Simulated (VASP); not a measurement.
# Si13Ge3 (P1) in VASP: single point with PBEsol

Aim: the single point of Si13Ge3 with PBEsol.

Program: VASP 6.6.1. These are calculated values, not measurements. Logs are shortened: lines on timing, memory, paths and dates and some standing lists are left out, and cuts for length are marked.

## Step 1: The cell of the first run

The typed cell holds 64 atoms: a = 10.945 Å, b = 10.945 Å, c = 10.945 Å, α = 90.00°, β = 90.00°, γ = 90.00°.

## Step 2: Single point, PBEsol

Input file INCAR:

```
SYSTEM = Si13Ge3
PREC = Accurate ; ENCUT = 500
EDIFF = 1E-6 ; ISMEAR = -1
SIGMA = 0.05 ; LREAL = Auto
LASPH = .TRUE. ; NELM = 120
ALGO = Normal ; ISIF = 2
LWAVE = .FALSE. ; LCHARG = .FALSE.
GGA = PS ; NBANDS = 226
ISYM = 0 ; GGA_COMPAT = .FALSE.
```

Input file KPOINTS:

```
Automatic mesh
0
Gamma
  1 1 1
  0.25 0.25 0.25
```

Input file POSCAR:

```
Si13Ge3
1.0
   10.9454347625      0.0000000000      0.0000000000
    0.0000000000     10.9454347625      0.0000000000
    0.0000000000      0.0000000000     10.9454347625
Si Ge
52 12
Direct
    0.9979150000      0.0019020000      0.0017440000
    0.9991870000      0.0006290000      0.4995590000
    0.0019520000      0.4978600000      0.0026090000
    0.9982020000      0.4986980000      0.4981350000
    0.4978820000      0.0013710000      0.0009890000
    0.5023660000      0.0017150000      0.4984040000
    0.5002110000      0.5001780000      0.0001920000
    0.4995560000      0.4993110000      0.4985570000
    0.1215800000      0.1256780000      0.1261070000
    0.1263710000      0.1244620000      0.6228710000
    0.1275290000      0.6234180000      0.1241390000
    0.1245200000      0.6235100000      0.6196390000
    0.6225060000      0.1240510000      0.1272430000
    0.6260030000      0.1261180000      0.6244770000
    0.6230550000      0.6228700000      0.1283110000
    0.6239920000      0.6242740000      0.6236130000
    0.2502420000      0.2502570000      0.4993760000
    0.2529290000      0.7486010000      0.0018310000
    0.2484900000      0.7477500000      0.4974000000
    0.7494250000      0.2495980000      0.4988210000
    0.7486290000      0.7495680000      0.4993750000
    0.3772350000      0.3769800000      0.1273280000
    0.3766000000      0.3733720000      0.6234230000
    0.3764420000      0.8738380000      0.1250060000
    0.8764460000      0.3765110000      0.1280480000
    0.8726010000      0.3754950000      0.6221020000
    0.8747920000      0.8791510000      0.1270190000
    0.8724470000      0.8770630000      0.6216670000
    0.2507950000      0.0033010000      0.7496510000
    0.2502810000      0.4995410000      0.2503380000
    0.7488390000      0.0007920000      0.2510840000
    0.7503440000      0.0014090000      0.7472960000
    0.7492000000      0.4993050000      0.2511170000
    0.7459260000      0.4968780000      0.7463280000
    0.3776470000      0.1279650000      0.3764930000
    0.3763060000      0.1250070000      0.8739460000
    0.3747910000      0.6247820000      0.3745800000
    0.3771250000      0.6259460000      0.8769490000
    0.8747090000      0.1254720000      0.3751110000
    0.8740710000      0.1222950000      0.8743720000
    0.8728300000      0.6237960000      0.3759620000
    0.9991620000      0.2503960000      0.2513430000
    0.5004380000      0.2511710000      0.2506520000
    0.4999670000      0.2491120000      0.7487460000
    0.4996650000      0.7495460000      0.2507100000
    0.4994460000      0.7465560000      0.7489220000
    0.1253150000      0.3748330000      0.3749370000
    0.1241270000      0.3758210000      0.8764700000
    0.1247280000      0.8751050000      0.3784560000
    0.6255000000      0.3748200000      0.3753170000
    0.6221110000      0.3755300000      0.8731560000
    0.6251070000      0.8747680000      0.3746800000
    0.2504590000      0.2503010000      0.0011740000
    0.7492220000      0.2502040000      0.0004530000
    0.7496910000      0.7499630000      0.0043390000
    0.3748030000      0.8747360000      0.6236660000
    0.2500190000      0.0004020000      0.2514300000
    0.2502180000      0.5004010000      0.7493840000
    0.8739190000      0.6195950000      0.8743440000
    0.9992940000      0.2499900000      0.7490720000
    0.0002020000      0.7499670000      0.2501840000
    0.9995390000      0.7499810000      0.7455440000
    0.1268580000      0.8769230000      0.8774460000
    0.6229420000      0.8763840000      0.8731050000
```

Potentials or basis: VASP PAW PBE potentials, release 64 (Si, Ge_d).

Run with:

```sh
cat potpaw_PBE.64/Si/POTCAR potpaw_PBE.64/Ge_d/POTCAR > POTCAR
mpirun -np 1 vasp_std > vasp.out
```

OUTCAR:

```text
SYSTEM = Si13Ge3
   PREC = Accurate
   ENCUT = 500
   EDIFF = 1E-6
   ISMEAR = -1
   LREAL = Auto
   LASPH = .TRUE.
   NELM = 120
   ISIF = 2
   GGA = PS
   ISYM = 0

 ion  position               nearest neighbor table
   1  0.998  0.002  0.002-  27 2.35  40 2.35   9 2.35  63 2.39
   2  0.999  0.001  0.500-  49 2.35  28 2.35  39 2.36  10 2.37
   3  0.002  0.498  0.003-  48 2.34  25 2.35  11 2.36  59 2.39
   4  0.998  0.499  0.498-  41 2.36  12 2.36  26 2.36  47 2.36
   5  0.498  0.001  0.001-  36 2.35  24 2.36  13 2.36  64 2.39
   6  0.502  0.002  0.498-  35 2.36  52 2.36  14 2.36  56 2.40
[... 56 lines left out ...]
  63  0.127  0.877  0.877-  29 2.39   1 2.39  18 2.39  62 2.44
  64  0.623  0.876  0.873-  46 2.39   5 2.39  32 2.39  55 2.43

IMPORTANT INFORMATION: All symmetrisations will be switched off!
NOSYMM: (Re-)initialisation of all symmetry stuff for point group C_1.

----------------------------------------------------------------------------------------

                                     Primitive cell

  volume of cell :    1311.2909

  direct lattice vectors                    reciprocal lattice vectors
    10.945434762  0.000000000  0.000000000     0.091362291  0.000000000  0.000000000
     0.000000000 10.945434762  0.000000000     0.000000000  0.091362291  0.000000000
     0.000000000  0.000000000 10.945434762     0.000000000  0.000000000  0.091362291

  length of vectors
    10.945434762 10.945434762 10.945434762     0.091362291  0.091362291  0.091362291

  position of ions in fractional coordinates (direct lattice)
     0.997915000  0.001902000  0.001744000
     0.999187000  0.000629000  0.499559000
     0.001952000  0.497860000  0.002609000
     0.998202000  0.498698000  0.498135000
     0.497882000  0.001371000  0.000989000
     0.502366000  0.001715000  0.498404000
[... 56 lines left out ...]
     0.126858000  0.876923000  0.877446000
     0.622942000  0.876384000  0.873105000

  ion indices of the primitive-cell ions
   primitive index   ion index
                 1           1
                 2           2
                 3           3
                 4           4
                 5           5
                 6           6
[... 56 lines left out ...]
                63          63
                64          64

----------------------------------------------------------------------------------------

 KPOINTS: Automatic mesh

Automatic generation of k-mesh.
 Grid dimensions read from file:
[... 46 lines left out ...]
   EDIFFG = 0.1E-04   stopping-criterion for IOM
   NSW    =      0    number of steps for IOM
   IBRION =     -1    ionic relax: 0-MD 1-quasi-New 2-CG
   NFREE  =      0    steps in history (QN), initial steepest desc. (CG)
   ISIF   =      2    stress and relaxation
   ISYM   =      0    0-nonsym 1-usesym 2-fastsym
   POTIM  = 0.5000    time-step for ionic-motion
   TEBEG  =    0.0;   TEEND  =   0.0 temperature during run
   PSTRESS=    0.0 pullay stress
   NELECT =     376.0000    total number of electrons
   NUPDOWN=      -1.0000    fix difference up-down
   EMIN   =  10.00;   EMAX   =-10.00  energy-range for DOS
   EFERMI =   0.00;   METHOD = LEGACY
   ISMEAR =    -1;   SIGMA  =   0.05  broadening in eV -4-tet -1-fermi 0-gaus
   EFERMI_NEDOS =   21; number of points for ismear=-14 and -15
   IALGO  =     38    algorithm
   IMIX   =      4    mixing-type and parameters
     AMIX     =   0.40;   BMIX     =  1.00
     AMIX_MAG =   1.60;   BMIX_MAG =  1.00
  volume/ion in A,a.u.               =      20.49       138.27
  Fermi-wavevector in a.u.,A,eV,Ry     =   1.079538  2.040030 15.856248  1.165401
  Thomas-Fermi vector in A             =   2.215505
   LORBIT       =      0    0 simple, 1 ext, 2 COOP (PROOUT), +10 PAW based schemes
   GGA     = PS    functional components
   LHFCALC =     F    Hartree Fock is set to
   AEXX    =    0.0000 exact exchange contribution
   IVDW    =     0    specifies the selected vdW correction
   LEPSILON=     F    determine dielectric tensor
   LRPA    =     F    only Hartree local field effects (RPA)
 non-spin polarized calculation
  energy-cutoff  :      500.00
  volume of cell :     1311.29
 maximum number of plane-waves:     33359
   NGX = 39   NGY = 39   NGZ = 39

 number of electron     376.0000026 magnetization

 Free energy of the ion-electron system (eV)
  ---------------------------------------------------
  ext. energy  EPLUGINS =         0.00000000
  ---------------------------------------------------
  free energy    TOTEN  =      -357.63471692 eV

  energy without entropy =     -357.63456655  energy(sigma->0) =     -357.63464173

 E-fermi :   5.8249     XC(G=0):  -9.6800

 val. band max:        5.3207853327   @ k =  -0.2500   0.2500   0.2500
 cond. band min:       6.3164536794   @ k =   0.2500   0.2500   0.2500
 fundamental gap:      0.9956683467
 Fermi energy:         5.8248640737

 k-point     1 :       0.2500    0.2500    0.2500
  band No.  band energies     occupation
      1     -18.7519      2.00000
      2     -18.7205      2.00000
      3     -18.7002      2.00000
      4     -18.6851      2.00000
      5     -18.6347      2.00000
      6     -18.6289      2.00000
[... 801 lines left out ...]
    199       7.4101      0.00000
    200       7.4570      0.00000
 [bands above 200 left out]

------------------------ aborting loop because EDIFF is reached ----------------------------------------

  FORCE on cell =-STRESS in cart. coord.  units (eV):
  Direction    XX          YY          ZZ          XY          YZ          ZX
  --------------------------------------------------------------------------------------
  -------------------------------------------------------------------------------------
  Total        0.2031644      0.1452072      0.1915818     -0.5241415     -0.5479549     -0.4170165
  in kB        0.2482328      0.1774188      0.2340808     -0.6404130     -0.6695089     -0.5095241
  external PRESSURE =       0.2199108 kB  Pullay stress =       0.0000000 kB

 VOLUME and BASIS-vectors are now :
 -----------------------------------------------------------------------------
  energy-cutoff  :      500.00
  volume of cell :     1311.29
      direct lattice vectors                 reciprocal lattice vectors
    10.945434762  0.000000000  0.000000000     0.091362291  0.000000000  0.000000000
     0.000000000 10.945434762  0.000000000     0.000000000  0.091362291  0.000000000
     0.000000000  0.000000000 10.945434762     0.000000000  0.000000000  0.091362291

 POSITION                                       TOTAL-FORCE (eV/Angst)
 -----------------------------------------------------------------------------------
     10.92261      0.02082      0.01909        -0.020621      0.020443      0.023731
     10.93654      0.00688      5.46789         0.042591      0.015394      0.023505
      0.02137      5.44929      0.02856         0.011097      0.009835     -0.007326
     10.92575      5.45847      5.45230         0.052371      0.018594      0.009542
      5.44953      0.01501      0.01083        -0.018392      0.007801      0.034894
      5.49861      0.01877      5.45525         0.037083      0.012712      0.023977
[... 56 lines left out ...]
      1.38852      9.59830      9.60403        -0.003158     -0.018951     -0.029467
      6.81837      9.59240      9.55651         0.006003     -0.000908     -0.020554
 -----------------------------------------------------------------------------------
    total drift:                               -0.002138     -0.004636     -0.009346

  FREE ENERGIE OF THE ION-ELECTRON SYSTEM (eV)
  ---------------------------------------------------
  free  energy   TOTEN  =      -357.6347169196 eV

  energy  without entropy=     -357.6345665488  energy(sigma->0) =     -357.63464173
```

Run time: 49 min. Hardware: 1 thread of Oxide Virtual Turin-like, shared host; peak memory 1.3 GiB.

What came out:

```yaml
Free_energy: -357.6347 eV
Pressure: 0.0 GPa
Largest_force: 0.085 eV/Å
Band_gap_on_the_k_mesh: 1.00 eV (least direct gap 1.01 eV)
```

Forces in eV/Å, atoms in the order of the input:
```
Si  -0.021  0.020  0.024
Si   0.043  0.015  0.024
Si   0.011  0.010 -0.007
Si   0.052  0.019  0.010
Si  -0.018  0.008  0.035
Si   0.037  0.013  0.024
Si   0.030 -0.004  0.051
Si   0.026  0.032  0.036
Si  -0.024  0.017  0.007
Si  -0.011 -0.021 -0.027
Si   0.000 -0.002 -0.015
Si  -0.019 -0.010  0.009
Si  -0.015 -0.005 -0.015
Si  -0.036 -0.026 -0.039
Si  -0.006 -0.020 -0.028
Si  -0.036 -0.014 -0.046
Si   0.036  0.022  0.029
Si   0.007 -0.002  0.019
Si   0.051  0.038  0.038
Si   0.035  0.035  0.021
Si   0.001  0.034  0.025
Si  -0.033 -0.036 -0.057
Si  -0.031 -0.027 -0.028
Si   0.015 -0.024 -0.014
Si  -0.044 -0.030 -0.036
Si  -0.023 -0.030  0.003
Si  -0.011 -0.018 -0.033
Si  -0.029 -0.015 -0.002
Si   0.008  0.005 -0.007
Si   0.033  0.035  0.042
Si   0.026  0.023  0.033
Si   0.029 -0.007  0.008
Si   0.027  0.023  0.026
Si   0.052  0.020  0.044
Si  -0.067 -0.039 -0.035
Si   0.011  0.000 -0.030
Si  -0.031 -0.029 -0.043
Si  -0.055 -0.028 -0.045
Si  -0.035 -0.020 -0.028
Si   0.004 -0.004 -0.005
Si  -0.041 -0.017 -0.021
Si   0.050  0.012  0.031
Si   0.047  0.032  0.035
Si   0.008  0.022  0.034
Si   0.015  0.034  0.034
Si   0.032  0.032  0.025
Si  -0.044 -0.034 -0.030
Si  -0.034  0.004 -0.004
Si  -0.039 -0.028 -0.024
Si  -0.041 -0.034 -0.048
Si  -0.021 -0.016 -0.012
Si  -0.027 -0.028 -0.030
Ge   0.023  0.017  0.017
Ge   0.014  0.021  0.015
Ge  -0.014 -0.001 -0.009
Ge  -0.030 -0.030 -0.015
Ge   0.040  0.025  0.003
Ge   0.033  0.015  0.029
Ge   0.006 -0.003  0.012
Ge   0.000  0.016  0.012
Ge   0.013  0.003  0.030
Ge   0.014  0.021  0.000
Ge  -0.003 -0.019 -0.029
Ge   0.006 -0.001 -0.021
```

Levels at points of the mesh, in eV from the valence-band top:
| k point | band 186 | band 187 | band 188 | band 189 | band 190 | band 191 |
| --- | --- | --- | --- | --- | --- | --- |
| (0.25, 0.25, 0.25) | -0.50 | -0.02 | -0.02 | 1.00 | 1.04 | 1.12 |

Caveat: the PAW data sets were made with another functional, which shifts forces and pressure a little; a shifted mesh leaves out Γ, where band edges can lie. A k mesh can miss the band edges.
